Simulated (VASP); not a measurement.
A run of VASP 6.6.1 is set up as follows.

Contents of INCAR:

```
SYSTEM = In3Se2
PREC     = Accurate       ! precision mode
ENCUT    = 500            ! plane-wave cutoff, eV
EDIFF    = 1E-6           ! SCF threshold, eV
ISMEAR   = 0              ! smearing method
SIGMA    = 0.2            ! smearing width, eV
LREAL    = .False.        ! projectors in reciprocal space
LASPH    = .True.         ! aspherical terms in the spheres
NELM     = 120            ! most SCF steps
ALGO     = Normal         ! electronic algorithm
ISIF     = 2              ! what is computed and relaxed
LWAVE    = .False.        ! write WAVECAR
LCHARG   = .False.        ! write CHGCAR
GGA      = PE             ! functional
NBANDS   = 34             ! bands
GGA_COMPAT= .False.
```

The input KPOINTS:

```
Automatic mesh
0
Gamma
  3 3 4
  0 0 0
```

POSCAR

```
In3Se2
1.0
    7.1891173939     -0.0000000031      0.0000000000
   -3.5945586943      6.2259582955      0.0000000000
    0.0000000000      0.0000000000      4.4289474164
In Se
3 2
Direct
    0.5000000000      0.0000000000      0.0000000000
    0.0000000000      0.5000000000      0.0000000000
    0.5000000000      0.5000000000      0.0000000000
    0.3333333333      0.6666666667      0.5000000000
    0.6666666667      0.3333333333      0.5000000000
```

Potentials or basis: VASP PAW PBE potentials, release 64 (In_d, Se).

Launch:

```console
$ cat potpaw_PBE.64/In_d/POTCAR potpaw_PBE.64/Se/POTCAR > POTCAR
$ mpirun -np 1 vasp_std > vasp.out
```

Question: Estimate the pressure.

Answer: -0.1 GPa.

Question: What does it give for the band gap on the k mesh?

Answer: Zero (an odd number of electrons rules out a gap without spin polarisation).

Stress tensor (GPa, compression positive):
```
 0.03  0.00  0.00
 0.00  0.03  0.00
 0.00  0.00 -0.24
```

Caveat: spin-orbit coupling is left out, which moves the levels of the heavy elements.

The PBE single point behind this (5 atoms in its input) took 78 s on one MPI rank of Intel Xeon 8481C. The host was shared, so the time is rough.
